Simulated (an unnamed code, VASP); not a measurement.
## CrO2: VASP beside the unnamed code

```xyz
6
Lattice="4.4443 0.0000 0.0000 0.0000 4.4443 0.0000 0.0000 0.0000 2.9210" Properties=species:S:1:pos:R:3 pbc="T T T"
Cr    0.0000    0.0000    0.0000
Cr    2.2222    2.2222    1.4605
O     1.3493    1.3493    0.0000
O     0.8729    3.5714    1.4605
O     3.0951    3.0951    0.0000
O     3.5714    0.8729    1.4605
```

Alike in both runs: functional PBE; k mesh 8 × 8 × 12; occupations gaussian, width 0.1 eV; collinear spin.

The unnamed code relaxed the structure, and its values are those at the end. VASP's run is a single point on that final structure, the one shown.

```csv
,VASP,unnamed code
version,VASP 6.6.1,unnamed code
potentials or method,"VASP PAW PBE potentials, release 64 (Cr_pv, O)","scalar-relativistic, plane waves, PAW"
plane-wave cutoff (eV),520,420
valence electrons in the cell,48,52
```

VASP gave:

```
gap on the k mesh at the Fermi level (eV)                     : none
pressure (GPa)                                                : 0.6
rms of the force components (eV/Å)                            : 0.010
net moment per atom (μB)                                      : 0.67
size of the moment on the site where the two differ most (μB) : 2.10
```

Q: Which values does the unnamed code return?

A: gap on the k mesh at the Fermi level (eV): none; pressure (GPa): 0.0; rms of the force components (eV/Å): 0.000; net moment per atom (μB): 0.67; size of the moment on the site where the two differ most (μB): 1.75.

Site moments also hang on the region over which each program counts them. A gap of «none» marks a metal or a gap that the smearing closes. The functional is the same, so the differences come from potentials, cutoffs and numerics. VASP's potentials hold 48 valence electrons a cell and the unnamed code's 52, so a difference there can come from the potentials and not from the codes.

Time and hardware:

|  | VASP | unnamed code |
| --- | --- | --- |
| wall time | not given | 98 s |
| run on | 1 core | 2 threads |
| processor | Intel Xeon (Emerald Rapids) | Arm Neoverse V2 |
| launch command | `mpirun -np 1 vasp_std > vasp.out` | `dft run input.yaml --threads 2 --pin off --max-ram 5120MiB --backend cpu --events-out ev --progress --plain --runs-dir out` |

Each time is that of a single run on a host shared with other jobs, which can slow it. The unnamed code's time covers its whole relaxation, of 8 steps. The unnamed code was a development build.
